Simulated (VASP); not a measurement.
# Hf18H2O37 in VASP: single point with PBE+D3(BJ)

Aim: the single point of Hf18H2O37 with PBE+D3(BJ).

All numbers are computed with VASP 6.6.1; they aren't measurements. Logs are shortened: lines on timing, memory, paths and dates and some standing lists are left out, and cuts for length are marked.

**1. The cell of the first run**

The cell holds a slab with vacuum, 57 atoms: a = 10.776 Å, b = 10.776 Å, c = 19.899 Å, α = 90.00°, β = 90.00°, γ = 60.00°.

**2. Single point, PBE+D3(BJ)**

Input file INCAR:

```
SYSTEM = Hf18H2O37
PREC = Accurate
ENCUT = 520
EDIFF = 1E-6
ISMEAR = 0
SIGMA = 0.4
LREAL = Auto
LASPH = .True.
NELM = 120
ALGO = Normal
ISIF = 2
LWAVE = .False.
LCHARG = .False.
GGA = PE
IVDW = 12
NBANDS = 236
GGA_COMPAT = .False.
NELMDL = -8
```

Input file KPOINTS:

```
Automatic mesh
0
Gamma
  1 1 1
  0 0 0
```

Input file POSCAR:

```
Hf18H2O37
1.0
   10.7763070000      0.0000000000      0.0000000000
    5.3881540000      9.3325560000      0.0000000000
    0.0000000000      0.0000000000     19.8994090000
Hf O H
18 37 2
Direct
    0.8888890000      0.2222220000      0.1624790000
    0.2222220000      0.2222220000      0.1624790000
    0.5555560000      0.2222220000      0.1624790000
    0.8888890000      0.5555560000      0.1624790000
    0.2222220000      0.5555560000      0.1624790000
    0.5555560000      0.5555560000      0.1624790000
    0.8888890000      0.8888890000      0.1624790000
    0.2222220000      0.8888890000      0.1624790000
    0.5555560000      0.8888890000      0.1624790000
   -0.0048578900      0.0028482100      0.3051041300
    0.3353334900      0.0028489000      0.3051025600
    0.6671652000     -0.0009863600      0.3038539900
   -0.0004513700      0.3342295400      0.3052976600
    0.3325217300      0.3277545800      0.3049682900
    0.6730516300      0.3277767200      0.3049629700
    0.0000622800      0.6668779100      0.3052117200
    0.3218366100      0.6896602200      0.3105138700
    0.6664097800      0.6669030100      0.3052115300
    0.1092711300      0.4441303500      0.3441359600
    0.4806365700      0.3720431700      0.3629247500
    0.7799257500      0.4441300900      0.3441378400
    0.0951502900      0.7907923500      0.3426757900
    0.4473807400      0.7908057400      0.3427001500
    0.7790281700      0.7752524100      0.3450754500
    0.1093222100      0.1146781200      0.3443463000
    0.4442635500      0.1075303400      0.3440628500
    0.7815422700      0.1075204100      0.3440635900
    0.0000000000      0.0000000000      0.1993260000
    0.3333330000      0.0000000000      0.1993260000
    0.6666670000      0.0000000000      0.1993260000
    0.0000000000      0.3333330000      0.1993260000
    0.3333330000      0.3333330000      0.1993260000
    0.6666670000      0.3333330000      0.1993260000
    0.0000000000      0.6666670000      0.1993260000
    0.3333330000      0.6666670000      0.1993260000
    0.6666670000      0.6666670000      0.1993260000
    0.8876772600      0.2235394400      0.2674214500
    0.2221105500      0.2235371300      0.2674223900
    0.5559382300      0.2214594500      0.2658762300
    0.8882209100      0.5568884300      0.2671384000
    0.2353736000      0.5514937100      0.2740298700
    0.5464736200      0.5514905000      0.2740211600
    0.8846677300      0.8892476900      0.2662296900
    0.2204321900      0.8924878700      0.2690515500
    0.5594030700      0.8892489200      0.2662308500
    0.7777780000      0.7777780000      0.1256320000
    0.1111110000      0.7777780000      0.1256320000
    0.4444440000      0.7777780000      0.1256320000
    0.7777780000      0.1111110000      0.1256320000
    0.1111110000      0.1111110000      0.1256320000
    0.4444440000      0.1111110000      0.1256320000
    0.7777780000      0.4444440000      0.1256320000
    0.1111110000      0.4444440000      0.1256320000
    0.4444440000      0.4444440000      0.1256320000
    0.3579961000      0.6174844400      0.4073675300
    0.3296219700      0.6761200400      0.4473009000
    0.4396349900      0.4542057300      0.3958903500
```

Potentials or basis: VASP PAW PBE potentials, release 64 (Hf_pv, O, H).

Command:

```bash
$ cat potpaw_PBE.64/Hf_pv/POTCAR potpaw_PBE.64/O/POTCAR potpaw_PBE.64/H/POTCAR > POTCAR
$ mpirun -np 1 vasp_gam > vasp.out
```

OUTCAR:

```text
SYSTEM = Hf18H2O37
   PREC = Accurate
   ENCUT = 520
   EDIFF = 1E-6
   ISMEAR = 0
   LREAL = Auto
   LASPH = .True.
   NELM = 120
   ISIF = 2
   GGA = PE
   IVDW = 12
   NELMDL = -8
 IVDW          = 12

 ion  position               nearest neighbor table
   1  0.889  0.222  0.162-  37 2.09  50 2.20  33 2.20  49 2.20  31 2.20  52 2.20  28 2.20  15 3.48
                            10 3.50  13 3.52   3 3.59   2 3.59   8 3.59   7 3.59   6 3.59   4 3.59
   2  0.222  0.222  0.162-  38 2.09  51 2.20  31 2.20  50 2.20  32 2.20  53 2.20  29 2.20  14 3.48
                            11 3.50  13 3.52   1 3.59   8 3.59   9 3.59   4 3.59   3 3.59   5 3.59
   3  0.556  0.222  0.162-  39 2.06  49 2.20  33 2.20  30 2.20  54 2.20  32 2.20  51 2.20  12 3.50
                            14 3.52  15 3.52   1 3.59   7 3.59   9 3.59   2 3.59   5 3.59   6 3.59
   4  0.889  0.556  0.162-  40 2.08  36 2.20  53 2.20  34 2.20  46 2.20  52 2.20  31 2.20  13 3.51
                            18 3.52  16 3.52   6 3.59   5 3.59   9 3.59   7 3.59   2 3.59   1 3.59
   5  0.222  0.556  0.162-  34 2.20  54 2.20  35 2.20  47 2.20  53 2.20  32 2.20  41 2.22  16 3.52
                            14 3.54   4 3.59   7 3.59   8 3.59   6 3.59   3 3.59   2 3.59  17 3.67
   6  0.556  0.556  0.162-  52 2.20  36 2.20  48 2.20  35 2.20  33 2.20  54 2.20  42 2.22  18 3.52
                            15 3.54   4 3.59   9 3.59   8 3.59   1 3.59   5 3.59   3 3.59  17 3.67
   7  0.889  0.889  0.162-  43 2.07  47 2.20  30 2.20  46 2.20  28 2.20  49 2.20  34 2.20  12 3.49
                            10 3.50  16 3.52   9 3.59   8 3.59   5 3.59   3 3.59   4 3.59   1 3.59
   8  0.222  0.889  0.162-  44 2.12  48 2.20  28 2.20  47 2.20  29 2.20  50 2.20  35 2.20  17 3.48
                            11 3.54  10 3.54   7 3.59   1 3.59   5 3.59   2 3.59   6 3.59   9 3.59
   9  0.556  0.889  0.162-  45 2.07  46 2.20  30 2.20  36 2.20  51 2.20  29 2.20  48 2.20  12 3.49
[... 44 lines left out ...]
  44  0.220  0.892  0.269-  17 2.06   8 2.12  11 2.22  10 2.22
  45  0.559  0.889  0.266-   9 2.07  12 2.16  18 2.22  11 2.23
  46  0.778  0.778  0.126-   9 2.20   7 2.20   4 2.20
  47  0.111  0.778  0.126-   7 2.20   8 2.20   5 2.20
  48  0.444  0.778  0.126-   8 2.20   6 2.20   9 2.20
  49  0.778  0.111  0.126-   3 2.20   1 2.20   7 2.20
  50  0.111  0.111  0.126-   1 2.20   2 2.20   8 2.20
  51  0.444  0.111  0.126-   2 2.20   9 2.20   3 2.20
  52  0.778  0.444  0.126-   6 2.20   1 2.20   4 2.20
  53  0.111  0.444  0.126-   4 2.20   2 2.20   5 2.20
  54  0.444  0.444  0.126-   5 2.20   3 2.20   6 2.20
  55  0.358  0.617  0.407-  56 0.96  17 2.04
  56  0.330  0.676  0.447-  55 0.96
  57  0.440  0.454  0.396-  20 1.01

  LATTYP: Found a hexagonal cell.
 ALAT       =    10.7763075782
 C/A-ratio  =     1.8465888112

  Lattice vectors:

 A1 = (  -5.3881540000,  -9.3325560000,   0.0000000000)
 A2 = (  10.7763070000,   0.0000000000,   0.0000000000)
 A3 = (   0.0000000000,   0.0000000000,  19.8994090000)

Analysis of symmetry for initial positions (statically):
=====================================================================
 Subroutine PRICEL returns:
 Original cell was already a primitive cell.

 Routine SETGRP: Setting up the symmetry group for a
 hexagonal supercell.

 Subroutine GETGRP returns: Found  1 space group operations
 (whereof  1 operations were pure point group operations)
 out of a pool of 24 trial point group operations.

The static configuration has the point symmetry C_1 .

Analysis of symmetry for dynamics (positions and initial velocities):
=====================================================================
 Subroutine PRICEL returns:
 Original cell was already a primitive cell.

 Routine SETGRP: Setting up the symmetry group for a
 hexagonal supercell.

 Subroutine GETGRP returns: Found  1 space group operations
 (whereof  1 operations were pure point group operations)
 out of a pool of 24 trial point group operations.

The dynamic configuration has the point symmetry C_1 .

 Subroutine INISYM returns: Found  1 space group operations
 (whereof  1 operations are pure point group operations),
 and found     1 'primitive' translations

----------------------------------------------------------------------------------------

                                     Primitive cell

  volume of cell :    2001.2933

  direct lattice vectors                    reciprocal lattice vectors
    10.776307000  0.000000000  0.000000000     0.092796168 -0.053575896  0.000000000
[... 133 lines left out ...]
 Generating k-lattice:

  Cartesian coordinates                     Fractional coordinates (reciprocal lattice)
     0.092796168 -0.053575896  0.000000000     1.000000000  0.000000000  0.000000000
     0.000000000  0.107151781  0.000000000     0.000000000  1.000000000  0.000000000
     0.000000000  0.000000000  0.050252749     0.000000000  0.000000000  1.000000000

  Length of vectors
     0.107151787  0.107151781  0.050252749

  Shift w.r.t. Gamma in fractional coordinates (k-lattice)
     0.000000000  0.000000000  0.000000000

 Subroutine IBZKPT returns following result:
 ===========================================

 Found      1 irreducible k-points:

 Following reciprocal coordinates:
            Coordinates               Weight
  0.000000  0.000000  0.000000      1.000000
   k-points           NKPTS =      1   k-points in BZ     NKDIM =      1   number of bands    NBANDS=    236
   number of dos      NEDOS =    301   number of ions     NIONS =     57
   total plane-waves  NPLWV = 960000
   dimension x,y,z NGX =    80 NGY =   80 NGZ =  150
   dimension x,y,z NGXF=   160 NGYF=  160 NGZF=  300
   ions per type =              18  37   2
   NGX,Y,Z   is equivalent  to a cutoff of  12.34, 12.34, 12.53 a.u.
   NGXF,Y,Z  is equivalent  to a cutoff of  24.68, 24.68, 25.06 a.u.
 SYSTEM =  Hf18H2O37
   PREC   = accura    normal or accurate (medium, high low for compatibility)
   ISTART =      0    job   : 0-new  1-cont  2-samecut
   ICHARG =      2    charge: 1-file 2-atom 10-const
   ISPIN  =      1    spin polarized calculation?
   LNONCOLLINEAR =      F non collinear calculations
   LSORBIT =      F    spin-orbit coupling
   LASPH  =      T    aspherical Exc in radial PAW
   ENCUT  =  520.0 eV  38.22 Ry    6.18 a.u.  20.04 20.04 37.00*2*pi/ulx,y,z
   NELM   =    120;   NELMIN=  2; NELMDL= -8     # of ELM steps
   EDIFF  = 0.1E-05   stopping-criterion for ELM
   LREAL  =      T    real-space projection
   EDIFFG = 0.1E-04   stopping-criterion for IOM
   NSW    =      0    number of steps for IOM
   IBRION =     -1    ionic relax: 0-MD 1-quasi-New 2-CG
   NFREE  =      0    steps in history (QN), initial steepest desc. (CG)
   ISIF   =      2    stress and relaxation
   ISYM   =      2    0-nonsym 1-usesym 2-fastsym
   POTIM  = 0.5000    time-step for ionic-motion
   TEBEG  =    0.0;   TEEND  =   0.0 temperature during run
   PSTRESS=    0.0 pullay stress
   NELECT =     404.0000    total number of electrons
   NUPDOWN=      -1.0000    fix difference up-down
   EMIN   =  10.00;   EMAX   =-10.00  energy-range for DOS
   EFERMI =   0.00;   METHOD = LEGACY
   ISMEAR =     0;   SIGMA  =   0.40  broadening in eV -4-tet -1-fermi 0-gaus
   EFERMI_NEDOS =   21; number of points for ismear=-14 and -15
   IALGO  =     38    algorithm
   IMIX   =      4    mixing-type and parameters
     AMIX     =   0.40;   BMIX     =  1.00
     AMIX_MAG =   1.60;   BMIX_MAG =  1.00
  volume/ion in A,a.u.               =      35.11       236.94
  Fermi-wavevector in a.u.,A,eV,Ry     =   0.960355  1.814807 12.548399  0.922281
  Thomas-Fermi vector in A             =   2.089632
   LORBIT       =      0    0 simple, 1 ext, 2 COOP (PROOUT), +10 PAW based schemes
   GGA     = PE    functional components
   LHFCALC =     F    Hartree Fock is set to
   AEXX    =    0.0000 exact exchange contribution
   IVDW    =    12    specifies the selected vdW correction
   LEPSILON=     F    determine dielectric tensor
   LRPA    =     F    only Hartree local field effects (RPA)
 non-spin polarized calculation
 Gauss-broadening in eV      SIGMA  =   0.40
  energy-cutoff  :      520.00
  volume of cell :     2001.29
 maximum number of plane-waves:     26902
   NGX = 41   NGY = 41   NGZ = 73

 number of electron     404.0000002 magnetization

 Free energy of the ion-electron system (eV)
  ---------------------------------------------------
  ext. energy  EPLUGINS =         0.00000000
  ---------------------------------------------------
  free energy    TOTEN  =      -548.66665459 eV

  energy without entropy =     -548.66665459  energy(sigma->0) =     -548.66665459

 E-fermi :  -1.4000     XC(G=0):  -4.2950

 val. band max:       -3.3280707142   @ k =   0.0000   0.0000   0.0000
 cond. band min:       0.9698921216   @ k =   0.0000   0.0000   0.0000
 fundamental gap:      4.2979628358
 Fermi energy:        -1.4000347308

 k-point     1 :       0.0000    0.0000    0.0000
  band No.  band energies     occupation
      1     -33.3894      2.00000
      2     -33.3580      2.00000
      3     -33.3319      2.00000
      4     -33.3159      2.00000
      5     -33.3133      2.00000
      6     -33.3007      2.00000
[... 206 lines left out ...]
    213       1.3209      0.00000
    214       1.3596      0.00000
 [bands above 214 left out]

------------------------ aborting loop because EDIFF is reached ----------------------------------------

 Edisp (eV)   -8.25945

 E8    (eV) :    -3.6984

  FORCE on cell =-STRESS in cart. coord.  units (eV):
  Direction    XX          YY          ZZ          XY          YZ          ZX
  --------------------------------------------------------------------------------------
  -------------------------------------------------------------------------------------
  Total     -70.45775   -61.26543    -4.68396    -0.01065     0.22111     0.00829
  in kB     -56.40643   -49.04733    -3.74984    -0.00853     0.17702     0.00664
  external pressure =      -36.40 kB  Pullay stress =        0.00 kB

 VOLUME and BASIS-vectors are now :
 -----------------------------------------------------------------------------
  energy-cutoff  :      520.00
  volume of cell :     2001.29
      direct lattice vectors                 reciprocal lattice vectors
    10.776307000  0.000000000  0.000000000     0.092796168 -0.053575896  0.000000000
     5.388154000  9.332556000  0.000000000     0.000000000  0.107151781  0.000000000
     0.000000000  0.000000000 19.899409000     0.000000000  0.000000000  0.050252749

 POSITION                                       TOTAL-FORCE (eV/Angst)
 -----------------------------------------------------------------------------------
     10.77631      2.07390      3.23324        -0.041613     -0.008920      0.281134
      3.59210      2.07390      3.23324         0.040786     -0.009217      0.282407
      7.18421      2.07390      3.23324        -0.000448     -0.062622      0.252957
     12.57236      5.18476      3.23324        -0.000765     -0.061231      0.418689
      5.38815      5.18476      3.23324         0.763232      0.128064      1.141027
      8.98026      5.18476      3.23324        -0.763627      0.128212      1.141400
[... 49 lines left out ...]
      7.19515      6.30993      8.90102         0.001300      0.050227      0.092412
      7.18497      4.23890      7.87798        -0.001066      0.072853      0.052681
 -----------------------------------------------------------------------------------
    total drift:                                0.022648     -0.005362      0.012995

  FREE ENERGIE OF THE ION-ELECTRON SYSTEM (eV)
  ---------------------------------------------------
  free  energy   TOTEN  =      -556.9261039510 eV

  energy  without entropy=     -556.9261039510  energy(sigma->0) =     -556.92610395
```

Run time: 42 min. Hardware: 1 thread of Intel Xeon 8259CL, shared host; peak memory 1.7 GiB.

What came out:

* Free energy: -556.9261 eV
* Largest force: 1.379 eV/Å
* Band gap on the k mesh: 4.30 eV
* Dispersion energy per atom: -0.145 eV

Forces in eV/Å, atoms in the order of the input:
```
Hf  -0.042 -0.009  0.281
Hf   0.041 -0.009  0.282
Hf   0.000 -0.063  0.253
Hf  -0.001 -0.061  0.419
Hf   0.763  0.128  1.141
Hf  -0.764  0.128  1.141
Hf  -0.094  0.150  0.277
Hf   0.000 -0.495  0.515
Hf   0.093  0.150  0.278
Hf  -0.025 -0.020 -0.149
Hf   0.024 -0.019 -0.148
Hf   0.002 -0.008 -0.184
Hf   0.000  0.005 -0.158
Hf   0.016 -0.045 -0.136
Hf  -0.018 -0.045 -0.136
Hf  -0.026  0.030 -0.153
Hf  -0.002  0.026 -0.042
Hf   0.024  0.028 -0.152
O   -0.006 -0.007 -0.100
O   -0.001 -0.083 -0.163
O    0.005 -0.005 -0.101
O    0.006  0.020 -0.107
O   -0.007  0.019 -0.107
O   -0.004 -0.004 -0.102
O    0.001  0.020 -0.092
O   -0.022  0.001 -0.114
O    0.018  0.002 -0.114
O   -0.009 -0.019  0.273
O    0.015 -0.019  0.265
O   -0.008  0.143 -0.235
O    0.003 -0.023  0.251
O   -0.194  0.177  0.153
O    0.189  0.182  0.150
O    0.632 -0.403  0.584
O    0.003  0.429 -0.292
O   -0.635 -0.396  0.586
O   -0.011  0.004  0.001
O    0.018 -0.001  0.003
O   -0.001 -0.009 -0.028
O    0.001 -0.002 -0.003
O   -0.015 -0.009 -0.005
O    0.022 -0.004 -0.005
O   -0.002  0.001 -0.010
O   -0.001 -0.026  0.007
O    0.011  0.002 -0.010
O   -0.002 -0.110 -0.367
O   -0.091 -0.015 -0.469
O    0.092 -0.011 -0.467
O    0.069  0.013 -0.409
O    0.004  0.042 -0.440
O   -0.074  0.009 -0.410
O   -0.001  0.028 -0.428
O   -0.001  0.027 -0.430
O    0.001  0.045 -0.494
O    0.002 -0.010 -0.242
H    0.001  0.050  0.092
H   -0.001  0.073  0.053
```

Levels at points of the mesh, in eV from the valence-band top:
```csv
k point,band 200,band 201,band 202,band 203,band 204,band 205
"(0.00, 0.00, 0.00)",-0.16,-0.09,0.00,4.30,4.32,4.45
```

Caveat: the k points lie up to 0.67 Å⁻¹ apart; so wide a smearing shifts energies and pressures; there is no dipole correction, which matters where the two faces differ; spin-orbit coupling is left out, which moves the levels of the heavy elements.
